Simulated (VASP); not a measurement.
# Hf2Cl5 (Amm2) in VASP: single point with PBE

Aim: the single point of Hf2Cl5 with PBE.

All numbers are computed with VASP 6.6.1; they aren't measurements. Logs are shortened: lines on timing, memory, paths and dates and some standing lists are left out, and cuts for length are marked.

### 1 The cell of the first run

Symmetry: Amm2, No. 38, orthorhombic system. Conventional cell: a = 11.773 Å, b = 5.201 Å, c = 5.744 Å, α = 90.00°, β = 90.00°, γ = 90.00°. Within 3.0 Å of Hf (site symmetry m) lie 4 Cl at 2.27 to 2.63 Å. Cl (site symmetry m) has 1 Hf at 2.27 Å within 3.0 Å. Cl (site symmetry m) has 4 Hf at 2.48 to 3.27 Å and 4 Cl at 3.37 to 3.50 Å within 3.6 Å. Cl (site symmetry mm2) has 14 Cl at 3.29 to 4.14 Å within 4.3 Å.

The cell was generated, and may not be a known phase.

### 2 Single point, PBE

File INCAR:

```
SYSTEM = Hf2Cl5
PREC = Accurate ; ENCUT = 500
EDIFF = 1E-6 ; ISMEAR = 0
SIGMA = 0.2 ; LREAL = .FALSE.
LASPH = .TRUE. ; NELM = 120
ALGO = Normal ; ISIF = 2
LWAVE = .FALSE. ; LCHARG = .TRUE.
GGA = PE ; LELF = .TRUE.
LVHAR = .TRUE. ; NBANDS = 36
GGA_COMPAT = .FALSE.
```

File KPOINTS:

```
regular mesh
0
G
  2 4 4
  0 0 0
```

File POSCAR:

```
Hf2Cl5
1.0
   11.7729302667      0.0000000000      0.0000000000
    0.0000000000      2.6005751817      2.8717575782
    0.0000000000     -2.6005751817      2.8717575782
Hf Cl
2 5
Direct
    0.6437266318     -0.0440528930     -0.0440528930
    0.3562733682     -0.0440528930     -0.0440528930
    0.1708776721      0.8443255826      0.8443255826
    0.8291223279      0.8443255826      0.8443255826
    0.6486855961      0.3870678390      0.3870678390
    0.3513144039      0.3870678390      0.3870678390
    0.0000000000      0.3628817329      0.3628817329
```

Potentials or basis: VASP PAW PBE potentials, release 64 (Hf_pv, Cl).

The run is started by

```console
$ cat potpaw_PBE.64/Hf_pv/POTCAR potpaw_PBE.64/Cl/POTCAR > POTCAR
$ mpirun -np 1 vasp_std > vasp.out
```

OUTCAR:

```text
SYSTEM = Hf2Cl5
   PREC = Accurate
   ENCUT = 500
   EDIFF = 1E-6
   ISMEAR = 0
   LREAL = .FALSE.
   LASPH = .TRUE.
   NELM = 120
   ISIF = 2
   GGA = PE

 ion  position               nearest neighbor table
   1  0.644  0.956  0.956-   4 2.27   5 2.48   5 2.63   5 2.63   5 3.27   2 3.38
   2  0.356  0.956  0.956-   3 2.27   6 2.48   6 2.63   6 2.63   6 3.27   1 3.38
   3  0.171  0.844  0.844-   2 2.27
   4  0.829  0.844  0.844-   1 2.27
   5  0.649  0.387  0.387-   1 2.48   1 2.63   1 2.63   1 3.27
   6  0.351  0.387  0.387-   2 2.48   2 2.63   2 2.63   2 3.27
   7  0.000  0.363  0.363-

  LATTYP: Found a base centered orthorhombic cell.
 ALAT       =     5.2011503634
 B/A-ratio  =     1.1042778530
 C/A-ratio  =     2.2635243060

  Lattice vectors:

 A1 = (   0.0000000000,   2.6005751817,  -2.8717575782)
 A2 = (   0.0000000000,   2.6005751817,   2.8717575782)
 A3 = (  11.7729302667,   0.0000000000,   0.0000000000)

Analysis of symmetry for initial positions (statically):
=====================================================================
 Subroutine PRICEL returns:
 Original cell was already a primitive cell.

 Routine SETGRP: Setting up the symmetry group for a
 base centered orthorhombic supercell.

 Subroutine GETGRP returns: Found  4 space group operations
 (whereof  4 operations were pure point group operations)
 out of a pool of  8 trial point group operations.

The static configuration has the point symmetry C_2v.

Analysis of symmetry for dynamics (positions and initial velocities):
=====================================================================
 Subroutine PRICEL returns:
 Original cell was already a primitive cell.

 Routine SETGRP: Setting up the symmetry group for a
 base centered orthorhombic supercell.

 Subroutine GETGRP returns: Found  4 space group operations
 (whereof  4 operations were pure point group operations)
 out of a pool of  8 trial point group operations.

The dynamic configuration has the point symmetry C_2v.

 Subroutine INISYM returns: Found  4 space group operations
 (whereof  4 operations are pure point group operations),
 and found     1 'primitive' translations

----------------------------------------------------------------------------------------

                                     Primitive cell

  volume of cell :     175.8457

[... 90 lines left out ...]
   NSW    =      0    number of steps for IOM
   IBRION =     -1    ionic relax: 0-MD 1-quasi-New 2-CG
   NFREE  =      0    steps in history (QN), initial steepest desc. (CG)
   ISIF   =      2    stress and relaxation
   ISYM   =      2    0-nonsym 1-usesym 2-fastsym
   POTIM  = 0.5000    time-step for ionic-motion
   TEBEG  =    0.0;   TEEND  =   0.0 temperature during run
   PSTRESS=    0.0 pullay stress
   NELECT =      55.0000    total number of electrons
   NUPDOWN=      -1.0000    fix difference up-down
   EMIN   =  10.00;   EMAX   =-10.00  energy-range for DOS
   EFERMI =   0.00;   METHOD = LEGACY
   ISMEAR =     0;   SIGMA  =   0.20  broadening in eV -4-tet -1-fermi 0-gaus
   EFERMI_NEDOS =   21; number of points for ismear=-14 and -15
   IALGO  =     38    algorithm
   IMIX   =      4    mixing-type and parameters
     AMIX     =   0.40;   BMIX     =  1.00
     AMIX_MAG =   1.60;   BMIX_MAG =  1.00
  volume/ion in A,a.u.               =      25.12       169.52
  Fermi-wavevector in a.u.,A,eV,Ry     =   1.111267  2.099990 16.802034  1.234915
  Thomas-Fermi vector in A             =   2.247828
   LORBIT       =      0    0 simple, 1 ext, 2 COOP (PROOUT), +10 PAW based schemes
   GGA     = PE    functional components
   LHFCALC =     F    Hartree Fock is set to
   AEXX    =    0.0000 exact exchange contribution
   IVDW    =     0    specifies the selected vdW correction
   LEPSILON=     F    determine dielectric tensor
   LRPA    =     F    only Hartree local field effects (RPA)
 non-spin polarized calculation
 Gauss-broadening in eV      SIGMA  =   0.20
  energy-cutoff  :      500.00
  volume of cell :      175.85
 maximum number of plane-waves:      4488
 NGX is ok and might be reduce to    90

 number of electron      54.9999994 magnetization

 Free energy of the ion-electron system (eV)
  ---------------------------------------------------
  ext. energy  EPLUGINS =         0.00000000
  ---------------------------------------------------
  free energy    TOTEN  =       -33.34886497 eV

  energy without entropy =      -33.21944128  energy(sigma->0) =      -33.28415313

 E-fermi :   2.8169     XC(G=0):  -9.0781

 val. band max:        2.7935196511   @ k =   0.5000   0.2500   0.2500
 cond. band min:       2.8286759108   @ k =   0.0000  -0.2500   0.2500
 fundamental gap:      0.0351562597
 Fermi energy:         2.8168550692

 k-point     1 :       0.0000    0.0000    0.0000
  band No.  band energies     occupation
      1     -29.3366      2.00000
      2     -29.3318      2.00000
      3     -29.3274      2.00000
      4     -29.3068      2.00000
      5     -29.2227      2.00000
      6     -29.1397      2.00000
[... 535 lines left out ...]
     35       4.9424      0.00000
     36       5.1831      0.00000

------------------------ aborting loop because EDIFF is reached ----------------------------------------

  FORCE on cell =-STRESS in cart. coord.  units (eV):
  Direction    XX          YY          ZZ          XY          YZ          ZX
  --------------------------------------------------------------------------------------
  -------------------------------------------------------------------------------------
  Total       -0.0067372     -0.8020820     -0.3699649      0.0000000      0.0000000      0.0000000
  in kB       -0.0613840     -7.3079841     -3.3708498      0.0000000      0.0000000      0.0000000
  external PRESSURE =      -3.5800726 kB  Pullay stress =       0.0000000 kB

 VOLUME and BASIS-vectors are now :
 -----------------------------------------------------------------------------
  energy-cutoff  :      500.00
  volume of cell :      175.85
      direct lattice vectors                 reciprocal lattice vectors
    11.772930267  0.000000000  0.000000000     0.084940620  0.000000000  0.000000000
     0.000000000  2.600575182  2.871757578     0.000000000  0.192265159  0.174109404
     0.000000000 -2.600575182  2.871757578     0.000000000 -0.192265159  0.174109404

 POSITION                                       TOTAL-FORCE (eV/Angst)
 -----------------------------------------------------------------------------------
      7.57855      0.00000      5.49050         0.134234      0.000000     -0.050672
      4.19438      0.00000      5.49050        -0.134234      0.000000     -0.050672
      2.01173      0.00000      4.84940         0.172531      0.000000      0.021355
      9.76120      0.00000      4.84940        -0.172531      0.000000      0.021355
      7.63693      0.00000      2.22313         0.027491      0.000000      0.048025
      4.13600      0.00000      2.22313        -0.027491      0.000000      0.048025
      0.00000      0.00000      2.08422         0.000000      0.000000     -0.037417
 -----------------------------------------------------------------------------------
    total drift:                                0.000000      0.000000      0.000278

  FREE ENERGIE OF THE ION-ELECTRON SYSTEM (eV)
  ---------------------------------------------------
  free  energy   TOTEN  =       -33.3488649749 eV

  energy  without entropy=      -33.2194412795  energy(sigma->0) =      -33.28415313
```

OSZICAR:

```text
N       E                     dE             d eps       ncg     rms          rms(c)
DAV:   1     0.356851808543E+03    0.35685E+03   -0.26270E+04  1040   0.131E+03
DAV:   2    -0.867972475566E+01   -0.36553E+03   -0.35547E+03  1296   0.303E+02
DAV:   3    -0.376063601776E+02   -0.28927E+02   -0.28621E+02  1180   0.766E+01
[... 29 lines left out ...]
DAV:  33    -0.333489638597E+02    0.22773E-03   -0.23040E-04  1148   0.435E-02    0.150E-01
DAV:  34    -0.333489307646E+02    0.33095E-04   -0.17640E-05  1256   0.129E-02    0.112E-01
DAV:  35    -0.333488799760E+02    0.50789E-04   -0.48178E-05  1044   0.124E-02    0.642E-02
DAV:  36    -0.333488647203E+02    0.15256E-04   -0.34821E-05  1128   0.112E-02    0.307E-02
DAV:  37    -0.333488649749E+02   -0.25462E-06   -0.21867E-06   808   0.570E-03
   1 F= -.33348865E+02 E0= -.33284153E+02  d E =-.129424E+00
```

stdout:

```text
POSCAR found type information on POSCAR HfCl
 POSCAR found :  2 types and       7 ions
 scaLAPACK will be used
 LDA part: xc-table for (Slater+PW92), standard interpolation
 POSCAR, INCAR and KPOINTS ok, starting setup
 FFT: planning ... GRIDC
 FFT: planning ... GRID_SOFT
 FFT: planning ... GRID
 WAVECAR not read
 entering main loop
```

Wall time 3.6 min (1 thread of Intel Xeon 8481C, shared host); peak memory 0.29 GiB.

Results:

- Free energy: -33.3489 eV
- Pressure: -0.4 GPa
- Largest force: 0.174 eV/Å
- Band gap on the k mesh: zero (an odd number of electrons rules out a gap without spin polarisation)

Forces in eV/Å, atoms in the order of the input:
```
Hf   0.134  0.000 -0.051
Hf  -0.134  0.000 -0.051
Cl   0.173  0.000  0.021
Cl  -0.173  0.000  0.021
Cl   0.027  0.000  0.048
Cl  -0.027  0.000  0.048
Cl   0.000  0.000 -0.037
```

Stress tensor (GPa, compression positive):
```
-0.01  0.00  0.00
 0.00 -0.73  0.00
 0.00  0.00 -0.34
```

Levels at points of the mesh, in eV from the Fermi level:
```csv
k point,band 24,band 25,band 26,band 27,band 28,band 29,band 30,band 31
"(0.00, 0.00, 0.00)",-1.06,-0.94,-0.75,-0.60,-0.15,-0.06,0.48,0.82
"(0.50, 0.00, 0.00)",-1.13,-1.05,-0.77,-0.42,-0.10,-0.05,0.48,0.80
"(0.00, 0.50, 0.00)",-0.92,-0.35,-0.31,-0.07,0.80,1.20,1.31,1.31
"(0.50, 0.50, 0.00)",-0.80,-0.58,-0.14,-0.06,0.80,1.22,1.31,1.32
"(0.00, 0.50, 0.50)",-0.99,-0.98,-0.57,-0.22,0.27,0.64,1.40,1.53
"(0.50, 0.50, 0.50)",-0.87,-0.78,-0.59,-0.29,-0.05,0.67,1.41,1.59
```

Caveat: the k points lie up to 0.41 Å⁻¹ apart, too coarse for converged energies and pressures of a metal; spin-orbit coupling is left out, which moves the levels of the heavy elements; an odd number of electrons without spin polarisation forces a metal; a magnetic or distorted state may lie lower.

The gap in the log of VASP goes by the Fermi energy; the results here count the filled bands.